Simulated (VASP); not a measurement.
Input of a VASP 6.6.1 run:

File INCAR:

```
SYSTEM = Pt2Cl
PREC     = Accurate       ! precision mode
ENCUT    = 500            ! plane-wave cutoff, eV
EDIFF    = 1E-6           ! SCF threshold, eV
ISMEAR   = 0              ! smearing method
SIGMA    = 0.1            ! smearing width, eV
LREAL    = .False.        ! projectors in reciprocal space
LASPH    = .True.         ! aspherical terms in the spheres
NELM     = 120            ! most SCF steps
ALGO     = Normal         ! electronic algorithm
ISIF     = 2              ! what is computed and relaxed
LWAVE    = .False.        ! write WAVECAR
LCHARG   = .False.        ! write CHGCAR
GGA      = PE             ! functional
NBANDS   = 20             ! bands
GGA_COMPAT= .False.
```

Contents of KPOINTS:

```
regular mesh
0
Gamma
  12 12 6
  0 0 0
```

POSCAR

```
Pt2Cl
1.0
    2.8000846375      0.0000000000      0.0000000000
   -1.4000423188      2.4249444288      0.0000000000
    0.0000000000      0.0000000000      7.4604194610
Pt Cl
2 1
Direct
    0.0000000000      0.0000000000      0.8293645223
    0.0000000000      0.0000000000      0.1706354777
    0.0000000000      0.0000000000      0.5000000000
```

Potentials or basis: VASP PAW PBE potentials, release 64 (Pt, Cl).

The run is started by

```bash
$ cat potpaw_PBE.64/Pt/POTCAR potpaw_PBE.64/Cl/POTCAR > POTCAR
$ mpirun -np 1 vasp_std > vasp.out
```

(1) What does it give for the pressure?

(2) What does it give for the band gap on the k mesh?

## Answers

(1) -0.4 GPa.

(2) zero (an odd number of electrons rules out a gap without spin polarisation).

Caveat: spin-orbit coupling is left out, which moves the levels of the heavy elements.

The PBE single point behind this (3 atoms in its input) took 48 s (wall time) on one MPI rank of Intel Xeon 8481C. The host was shared with other jobs, which can slow a run.
